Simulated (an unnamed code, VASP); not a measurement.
# Two plane-wave programs on Bi4O

File INCAR:

```
SYSTEM = Bi4O
PREC     = Accurate       ! precision mode
ENCUT    = 600            ! plane-wave cutoff, eV
EDIFF    = 1E-6           ! SCF threshold, eV
ISMEAR   = 0              ! smearing method
SIGMA    = 0.1            ! smearing width, eV
LREAL    = .FALSE.        ! projectors in reciprocal space
LASPH    = .TRUE.         ! aspherical terms in the spheres
NELM     = 120            ! most SCF steps
ALGO     = Normal         ! electronic algorithm
ISIF     = 2              ! what is computed and relaxed
LWAVE    = .FALSE.        ! write WAVECAR
LCHARG   = .FALSE.        ! write CHGCAR
GGA      = PE             ! functional
NBANDS   = 41             ! bands
GGA_COMPAT= .FALSE.
```

The input KPOINTS:

```
Automatic mesh
0
G
  8 8 8
  0 0 0
```

File POSCAR:

```
Bi4O
1.0
   -3.2624691427      3.2624691427      3.2624691427
    3.2624691427     -3.2624691427      3.2624691427
    3.2624691427      3.2624691427     -3.2624691427
Bi O
4 1
Direct
    0.0000000000      0.0000000000      0.5000000000
    0.0000000000      0.5000000000      0.0000000000
    0.5000000000      0.0000000000      0.0000000000
    0.5000000000      0.5000000000      0.5000000000
    0.0000000000      0.0000000000      0.0000000000
```

Input for the unnamed code:

```yaml
crystal:
  lattice:
    - [-3.2624691427, 3.2624691427, 3.2624691427]
    - [3.2624691427, -3.2624691427, 3.2624691427]
    - [3.2624691427, 3.2624691427, -3.2624691427]
  atoms:
    - { symbol: Bi, position: [0.0, 0.0, 0.5] }
    - { symbol: Bi, position: [0.0, 0.5, 0.0] }
    - { symbol: Bi, position: [0.5, 0.0, 0.0] }
    - { symbol: Bi, position: [0.5, 0.5, 0.5] }
    - { symbol: O, position: [0.0, 0.0, 0.0] }
basis:
  ecutwfc: "51.4 Ry"
kpoints:
  mp_grid: { grid: [8, 8, 8] }
hamiltonian:
  xc: pbe
scf:
  occupations: { method: gaussian, width: 0.1 }
  initial_density: { chi_scale: 0.0 }
output:
  forces: true
  eigenvalues: true
  stress: true
```

Alike in both runs: task single point; functional PBE; k mesh 8 × 8 × 8; occupations gaussian, width 0.1 eV; no spin polarisation.

|  | VASP | unnamed code |
| --- | --- | --- |
| version | VASP 6.6.1 | unnamed code |
| potentials or method | VASP PAW PBE potentials, release 64 (Bi_d, O) | scalar-relativistic, plane waves, PAW |
| plane-wave cutoff (eV) | 600 | 699 |
| valence electrons in the cell | 66 | 66 |

|  | VASP | unnamed code | unnamed code less VASP |
| --- | --- | --- | --- |
| gap on the k mesh at the Fermi level (eV) | none | none | - |
| pressure (GPa) | 0.0 | 0.0 | +0.03 |

A gap of «none» marks a metal or a gap that the smearing closes. The functional is the same, so the differences come from potentials, cutoffs and numerics.

Neither program's run includes spin-orbit coupling.

Time and hardware:

|  | unnamed code | VASP |
| --- | --- | --- |
| wall time | 42 s | not given |
| run on | 1 thread | 1 core |
| processor | Intel Xeon at 2.5 GHz (Skylake/Cascade Lake) | virtual AMD Turin |
| launch command | `dft run input.yaml --threads 1 --pin off --max-ram 2560MiB --backend cpu --events-out ev --progress --plain --runs-dir out` | `mpirun -np 1 vasp_std > vasp.out` |

Each run was timed once on a host shared with other jobs, which can slow it. A run may also have computed things that aren't shown. The unnamed code was a development build.
